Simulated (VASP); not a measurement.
# GeSe5 (R-3m) in VASP: single point with PBE

Aim: the single point of GeSe5 with PBE.

Everything below comes from runs of VASP 6.6.1. Logs are shortened: lines on timing, memory, paths and dates and some standing lists are left out, and cuts for length are marked.

## Step 1: The cell of the first run

It takes space group R-3m (No. 166, trigonal). Conventional cell: a = 7.211 Å, b = 7.211 Å, c = 10.413 Å, α = 90.00°, β = 90.00°, γ = 120.00°. Within 3.6 Å of Ge (site symmetry -3m) lie 8 Se at 2.71 to 3.32 Å. Se (site symmetry 2/m) has 2 Se at 2.61 Å and 2 Ge at 2.71 Å within 3.4 Å. Within 3.4 Å of Se (site symmetry 3m) lie 3 Se at 2.61 Å and 1 Ge at 3.32 Å.

The cell was generated, and may not be a known phase.

## Step 2: Single point, PBE

Contents of INCAR:

```
ALGO = Normal
EDIFF = 1E-6
ENCUT = 500
GGA = PE
GGA_COMPAT = F
ISIF = 2
ISMEAR = 0
LASPH = T
LCHARG = F
LREAL = F
LWAVE = F
NBANDS = 31
NELM = 120
PREC = Accurate
SIGMA = 0.1
```

Contents of KPOINTS:

```
k-points
0
Gamma
  3 3 3
```

Contents of POSCAR:

```
GeSe5
1.0
    3.6055033761      2.0816383448      3.4708762632
   -3.6055033761      2.0816383448      3.4708762632
    0.0000000000     -4.1632766895      3.4708762632
Ge Se
1 5
Direct
    0.5000000000      0.5000000000      0.5000000000
    0.5000000000      0.0000000000      0.5000000000
    0.5000000000      0.5000000000      0.0000000000
    0.0000000000      0.5000000000      0.5000000000
    0.1813801396      0.1813801396      0.1813801396
    0.8186198604      0.8186198604      0.8186198604
```

Potentials or basis: VASP PAW PBE potentials, release 64 (Ge_d, Se).

Started as:

```bash
$ cat potpaw_PBE.64/Ge_d/POTCAR potpaw_PBE.64/Se/POTCAR > POTCAR
$ mpirun -np 1 vasp_std > vasp.out
```

OUTCAR:

```text
EDIFF = 1E-6
   ENCUT = 500
   GGA = PE
   ISIF = 2
   ISMEAR = 0
   LASPH = T
   LREAL = F
   NELM = 120
   PREC = Accurate

 ion  position               nearest neighbor table
   1  0.500  0.500  0.500-   3 2.71   3 2.71   4 2.71   2 2.71   2 2.71   4 2.71
   2  0.500  0.000  0.500-   5 2.61   6 2.61   1 2.71   1 2.71
   3  0.500  0.500  0.000-   5 2.61   6 2.61   1 2.71   1 2.71
   4  0.000  0.500  0.500-   5 2.61   6 2.61   1 2.71   1 2.71
   5  0.181  0.181  0.181-   2 2.61   4 2.61   3 2.61
   6  0.819  0.819  0.819-   2 2.61   4 2.61   3 2.61

  LATTYP: Found a trigonal (rhomboedric) cell.
 ALAT       =     5.4203187017
 COS(alpha) =     0.1150633881

  Lattice vectors:

 A1 = (   3.6055033761,   2.0816383448,   3.4708762632)
 A2 = (  -3.6055033761,   2.0816383448,   3.4708762632)
 A3 = (   0.0000000000,  -4.1632766895,   3.4708762632)

Analysis of symmetry for initial positions (statically):
=====================================================================
 Subroutine PRICEL returns:
 Original cell was already a primitive cell.

 Routine SETGRP: Setting up the symmetry group for a
 trigonal (rhombohedral) supercell.

 Subroutine GETGRP returns: Found 12 space group operations
 (whereof 12 operations were pure point group operations)
 out of a pool of 12 trial point group operations.

The static configuration has the point symmetry D_3d.

Analysis of symmetry for dynamics (positions and initial velocities):
=====================================================================
 Subroutine PRICEL returns:
 Original cell was already a primitive cell.

 Routine SETGRP: Setting up the symmetry group for a
 trigonal (rhombohedral) supercell.

 Subroutine GETGRP returns: Found 12 space group operations
 (whereof 12 operations were pure point group operations)
 out of a pool of 12 trial point group operations.

The dynamic configuration has the point symmetry D_3d.

 Subroutine INISYM returns: Found 12 space group operations
 (whereof 12 operations are pure point group operations),
 and found     1 'primitive' translations

----------------------------------------------------------------------------------------

                                     Primitive cell

  volume of cell :     156.3009

  direct lattice vectors                    reciprocal lattice vectors
     3.605503376  2.081638345  3.470876263     0.138676891  0.080065141  0.096037228
    -3.605503376  2.081638345  3.470876263    -0.138676891  0.080065141  0.096037228
     0.000000000 -4.163276689  3.470876263     0.000000000 -0.160130281  0.096037228

  length of vectors
     5.420318702  5.420318702  5.420318702     0.186721332  0.186721332  0.186721332

  position of ions in fractional coordinates (direct lattice)
     0.500000000  0.500000000  0.500000000
     0.500000000  0.000000000  0.500000000
     0.500000000  0.500000000  0.000000000
     0.000000000  0.500000000  0.500000000
     0.181380140  0.181380140  0.181380140
     0.818619860  0.818619860  0.818619860

  ion indices of the primitive-cell ions
   primitive index   ion index
                 1           1
                 2           2
                 3           3
                 4           4
                 5           5
                 6           6

----------------------------------------------------------------------------------------

 KPOINTS: k-points

Automatic generation of k-mesh.
 Grid dimensions read from file:
 generate k-points for:    3    3    3

 Generating k-lattice:

  Cartesian coordinates                     Fractional coordinates (reciprocal lattice)
     0.046225630  0.026688380  0.032012409     0.333333333  0.000000000  0.000000000
    -0.046225630  0.026688380  0.032012409     0.000000000  0.333333333  0.000000000
     0.000000000 -0.053376760  0.032012409     0.000000000  0.000000000  0.333333333

  Length of vectors
     0.062240444  0.062240444  0.062240444

  Shift w.r.t. Gamma in fractional coordinates (k-lattice)
     0.000000000  0.000000000  0.000000000

 Subroutine IBZKPT returns following result:
 ===========================================

 Found      6 irreducible k-points:

 Following reciprocal coordinates:
            Coordinates               Weight
  0.000000  0.000000  0.000000      1.000000
  0.333333  0.000000  0.000000      6.000000
  0.333333  0.333333  0.000000      6.000000
 -0.333333  0.333333  0.000000      6.000000
  0.333333  0.333333  0.333333      2.000000
 -0.333333  0.333333  0.333333      6.000000
   k-points           NKPTS =      6   k-points in BZ     NKDIM =      6   number of bands    NBANDS=     31
   number of dos      NEDOS =    301   number of ions     NIONS =      6
   total plane-waves  NPLWV =  64000
   dimension x,y,z NGX =    40 NGY =   40 NGZ =   40
   dimension x,y,z NGXF=    80 NGYF=   80 NGZF=   80
   ions per type =               1   5
   NGX,Y,Z   is equivalent  to a cutoff of  12.27, 12.27, 12.27 a.u.
   NGXF,Y,Z  is equivalent  to a cutoff of  24.54, 24.54, 24.54 a.u.
 SYSTEM =  unknown system
   PREC   = accura    normal or accurate (medium, high low for compatibility)
   ISTART =      0    job   : 0-new  1-cont  2-samecut
   ICHARG =      2    charge: 1-file 2-atom 10-const
   ISPIN  =      1    spin polarized calculation?
   LNONCOLLINEAR =      F non collinear calculations
   LSORBIT =      F    spin-orbit coupling
   LASPH  =      T    aspherical Exc in radial PAW
   ENCUT  =  500.0 eV  36.75 Ry    6.06 a.u.   9.88  9.88  9.88*2*pi/ulx,y,z
   NELM   =    120;   NELMIN=  2; NELMDL= -5     # of ELM steps
   EDIFF  = 0.1E-05   stopping-criterion for ELM
   LREAL  =      F    real-space projection
   EDIFFG = 0.1E-04   stopping-criterion for IOM
   NSW    =      0    number of steps for IOM
   IBRION =     -1    ionic relax: 0-MD 1-quasi-New 2-CG
   NFREE  =      0    steps in history (QN), initial steepest desc. (CG)
   ISIF   =      2    stress and relaxation
   ISYM   =      2    0-nonsym 1-usesym 2-fastsym
   POTIM  = 0.5000    time-step for ionic-motion
   TEBEG  =    0.0;   TEEND  =   0.0 temperature during run
   PSTRESS=    0.0 pullay stress
   NELECT =      44.0000    total number of electrons
   NUPDOWN=      -1.0000    fix difference up-down
   EMIN   =  10.00;   EMAX   =-10.00  energy-range for DOS
   EFERMI =   0.00;   METHOD = LEGACY
   ISMEAR =     0;   SIGMA  =   0.10  broadening in eV -4-tet -1-fermi 0-gaus
   EFERMI_NEDOS =   21; number of points for ismear=-14 and -15
   IALGO  =     38    algorithm
   IMIX   =      4    mixing-type and parameters
     AMIX     =   0.40;   BMIX     =  1.00
     AMIX_MAG =   1.60;   BMIX_MAG =  1.00
  volume/ion in A,a.u.               =      26.05       175.80
  Fermi-wavevector in a.u.,A,eV,Ry     =   1.072931  2.027546 15.662773  1.151181
  Thomas-Fermi vector in A             =   2.208716
   LORBIT       =      0    0 simple, 1 ext, 2 COOP (PROOUT), +10 PAW based schemes
   GGA     = PE    functional components
   LHFCALC =     F    Hartree Fock is set to
   AEXX    =    0.0000 exact exchange contribution
   IVDW    =     0    specifies the selected vdW correction
   LEPSILON=     F    determine dielectric tensor
   LRPA    =     F    only Hartree local field effects (RPA)
 non-spin polarized calculation
 Gauss-broadening in eV      SIGMA  =   0.10
  energy-cutoff  :      500.00
  volume of cell :      156.30
 maximum number of plane-waves:      3986
   NGX = 19   NGY = 19   NGZ = 19

 number of electron      43.9999965 magnetization

 Free energy of the ion-electron system (eV)
  ---------------------------------------------------
  ext. energy  EPLUGINS =         0.00000000
  ---------------------------------------------------
  free energy    TOTEN  =       -21.33457215 eV

  energy without entropy =      -21.30525519  energy(sigma->0) =      -21.31991367

 E-fermi :   2.6601     XC(G=0):  -9.1386

 val. band max:        2.6185128597   @ k =  -0.3333   0.3333   0.3333
 cond. band min:       2.6790803196   @ k =   0.3333   0.3333   0.3333
 fundamental gap:      0.0605674599
 Fermi energy:         2.6601219085

 k-point     1 :       0.0000    0.0000    0.0000
  band No.  band energies     occupation
      1     -21.9667      2.00000
      2     -21.9667      2.00000
      3     -21.9596      2.00000
      4     -21.9410      2.00000
      5     -21.9410      2.00000
      6     -12.2248      2.00000
[... 23 lines left out ...]
     30       9.4982      0.00000
     31       9.5087      0.00000

 k-point     2 :       0.3333    0.0000    0.0000
  band No.  band energies     occupation
      1     -21.9667      2.00000
      2     -21.9659      2.00000
      3     -21.9596      2.00000
      4     -21.9411      2.00000
      5     -21.9410      2.00000
      6     -11.9082      2.00000
[... 23 lines left out ...]
     30       9.1197      0.00000
     31      10.0235      0.00000

 k-point     3 :       0.3333    0.3333    0.0000
  band No.  band energies     occupation
      1     -21.9663      2.00000
      2     -21.9655      2.00000
      3     -21.9597      2.00000
      4     -21.9411      2.00000
      5     -21.9411      2.00000
      6     -11.7493      2.00000
[... 23 lines left out ...]
     30       9.2259      0.00000
     31       9.8777      0.00000

 k-point     4 :      -0.3333    0.3333    0.0000
  band No.  band energies     occupation
      1     -21.9663      2.00000
      2     -21.9655      2.00000
      3     -21.9597      2.00000
      4     -21.9411      2.00000
      5     -21.9411      2.00000
      6     -11.5052      2.00000
[... 23 lines left out ...]
     30       9.1696      0.00000
     31      10.3227      0.00000

 k-point     5 :       0.3333    0.3333    0.3333
  band No.  band energies     occupation
      1     -21.9655      2.00000
      2     -21.9655      2.00000
      3     -21.9597      2.00000
      4     -21.9411      2.00000
      5     -21.9411      2.00000
      6     -11.7710      2.00000
[... 23 lines left out ...]
     30       9.6534      0.00000
     31       9.6534      0.00000

 k-point     6 :      -0.3333    0.3333    0.3333
  band No.  band energies     occupation
      1     -21.9655      2.00000
      2     -21.9655      2.00000
      3     -21.9598      2.00000
      4     -21.9411      2.00000
      5     -21.9411      2.00000
      6     -11.5043      2.00000
[... 23 lines left out ...]
     30       9.6368      0.00000
     31       9.9721      0.00000

------------------------ aborting loop because EDIFF is reached ----------------------------------------

  FORCE on cell =-STRESS in cart. coord.  units (eV):
  Direction    XX          YY          ZZ          XY          YZ          ZX
  --------------------------------------------------------------------------------------
  -------------------------------------------------------------------------------------
  Total       -0.3983409     -0.3983409     -0.4305991     -0.0000000     -0.0000000      0.0000000
  in kB       -4.0832308     -4.0832308     -4.4138965     -0.0000000     -0.0000000      0.0000000
  external PRESSURE =      -4.1934527 kB  Pullay stress =       0.0000000 kB

 VOLUME and BASIS-vectors are now :
 -----------------------------------------------------------------------------
  energy-cutoff  :      500.00
  volume of cell :      156.30
      direct lattice vectors                 reciprocal lattice vectors
     3.605503376  2.081638345  3.470876263     0.138676891  0.080065141  0.096037228
    -3.605503376  2.081638345  3.470876263    -0.138676891  0.080065141  0.096037228
     0.000000000 -4.163276689  3.470876263     0.000000000 -0.160130281  0.096037228

 POSITION                                       TOTAL-FORCE (eV/Angst)
 -----------------------------------------------------------------------------------
      0.00000      0.00000      5.20631         0.000000     -0.000000      0.000000
      1.80275     -1.04082      3.47088        -0.000000     -0.000000      0.000000
      0.00000      2.08164      3.47088        -0.000000     -0.000000      0.000000
     -1.80275     -1.04082      3.47088        -0.000000     -0.000000     -0.000000
      0.00000      0.00000      1.88864        -0.000000      0.000000      0.109975
      0.00000      0.00000      8.52398        -0.000000     -0.000000     -0.109975
 -----------------------------------------------------------------------------------
    total drift:                               -0.000000      0.000000     -0.000000

  FREE ENERGIE OF THE ION-ELECTRON SYSTEM (eV)
  ---------------------------------------------------
  free  energy   TOTEN  =       -21.3345721548 eV

  energy  without entropy=      -21.3052551924  energy(sigma->0) =      -21.31991367
```

Wall time 20 s (1 thread of Intel Xeon 8481C, shared host); peak memory 0.24 GiB.

Results:

```yaml
Free_energy: -21.3346 eV
Pressure: -0.4 GPa
Largest_force: 0.110 eV/Å
Band_gap_on_the_k_mesh: zero (bands 22 and 23 overlap by 0.44 eV)
```

Forces in eV/Å, atoms in the order of the input:
```
Ge   0.000  0.000  0.000
Se   0.000  0.000  0.000
Se   0.000  0.000  0.000
Se   0.000  0.000  0.000
Se   0.000  0.000  0.110
Se   0.000  0.000 -0.110
```

Caveat: the k points lie up to 0.39 Å⁻¹ apart.

The gap in the log of VASP goes by the Fermi energy; the results here count the filled bands.